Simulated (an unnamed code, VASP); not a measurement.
**NbP in VASP and in the unnamed code**

INCAR

```
  ALGO = Normal
  EDIFF = 1E-7
  ENCUT = 520
  GGA = PE
  ISIF = 2
  ISMEAR = -1
  LASPH = True
  LCHARG = False
  LREAL = False
  LWAVE = False
  NBANDS = 26
  NELM = 60
  PREC = Accurate
  SIGMA = 0.02
```

Contents of KPOINTS:

```
k-points
0
Gamma
  8 8 8
```

The input POSCAR:

```
NbP
1.0
   -1.6891456162      1.6891456162      5.7791902110
    1.6891456162     -1.6891456162      5.7791902110
    1.6891456162      1.6891456162     -5.7791902110
Nb P
2 2
Direct
    0.7499687201      0.7499687201      0.0000000000
    0.4999687201      0.9999687201      0.5000000000
    0.3326598549      0.3326598549      0.0000000000
    0.0826598549      0.5826598549      0.5000000000
```

Input for the unnamed code:

```yaml
crystal:
  lattice:
    - [-1.6891456162, 1.6891456162, 5.779190211]
    - [1.6891456162, -1.6891456162, 5.779190211]
    - [1.6891456162, 1.6891456162, -5.779190211]
  atoms:
    - { symbol: Nb, position: [0.7499687201, 0.7499687201, 0.0] }
    - { symbol: Nb, position: [0.4999687201, 0.9999687201, 0.5] }
    - { symbol: P, position: [0.3326598549, 0.3326598549, 0.0] }
    - { symbol: P, position: [0.0826598549, 0.5826598549, 0.5] }
kpoints:
  mp_grid: { grid: [8, 8, 8] }
hamiltonian:
  xc: pbe
scf:
  occupations: { method: fermi_dirac, width: 0.02 }
  n_extra_bands: 5
output:
  forces: true
  stress: true
  eigenvalues: true
```

Alike in both runs: task single point; functional PBE; k mesh 8 × 8 × 8; occupations fermi-dirac, width 0.02 eV; no spin polarisation.

|  | VASP | unnamed code |
| --- | --- | --- |
| version | VASP 6.6.1 | unnamed code |
| potentials or method | VASP PAW PBE potentials, release 64 (Nb_sv, P) | plane waves, PAW |
| plane-wave cutoff (eV) | 520 | 420 |
| valence electrons in the cell | 36 | 36 |

```csv
,VASP,unnamed code,unnamed code less VASP
pressure (GPa),-5.6,-5.2,+0.35
"traceless stress, the component that is largest in VASP (GPa)",0.66,0.64,-0.020
```

Time and hardware:

- unnamed code: 8.5 s of wall time on 2 threads of an Intel Xeon at 2.5 GHz (Skylake/Cascade Lake), started by `dft run input.yaml --threads 2 --pin off --max-ram 3686MiB --backend cpu --events-out ev --progress --plain --runs-dir out`.

Each run was timed once on a host shared with other jobs, which can slow it. A run may also have computed things that aren't shown. The unnamed code was a development build. These times show the scale of the cost.
